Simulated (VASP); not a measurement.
Here is a VASP 6.6.1 calculation.

INCAR

```
PREC = Accurate ; ENCUT = 520
EDIFF = 1E-7 ; ISMEAR = -1
SIGMA = 0.05 ; LREAL = False
LASPH = True ; NELM = 60
ALGO = Normal ; ISIF = 2
LWAVE = False ; LCHARG = False
GGA = PE ; NBANDS = 18
```

KPOINTS

```
Automatic mesh
0
Gamma
  9 9 7
```

File POSCAR:

```
P
1.0
    1.5909030625     -5.3808526969      0.0000000000
    1.5909030625      5.3808526969      0.0000000000
    0.0000000000      0.0000000000      4.3546255031
P
4
Direct
    0.0944674488      0.9055325512      0.9141610962
    0.5944674488      0.4055325512      0.5858389038
    0.9055325512      0.0944674488      0.0858389038
    0.4055325512      0.5944674488      0.4141610962
```

Potentials or basis: VASP PAW PBE potentials, release 64 (P).

The run is started by

```console
$ cat potpaw_PBE.64/P/POTCAR > POTCAR
$ mpirun -np 1 vasp_std > vasp.out
```

Q: Predict the band gap on the k mesh.

A: 0.04 eV (least direct gap 0.06 eV).

Q: Estimate the pressure.

A: 11.1 GPa.

Forces in eV/Å, atoms in the order of the input:
```
P    0.000 -0.959  0.711
P    0.000 -0.959 -0.711
P    0.000  0.959 -0.711
P    0.000  0.959  0.711
```

Caveat: the cell stands under pressure; forces of over 1 eV/Å act on the atoms, so gaps and moduli don't describe the material at rest. A k mesh can miss the band edges.

Time and hardware: the PBE single point behind this (4 atoms in its input) took 4.3 min of wall time on one MPI rank of Intel Xeon 8259CL. The host was shared with other jobs.
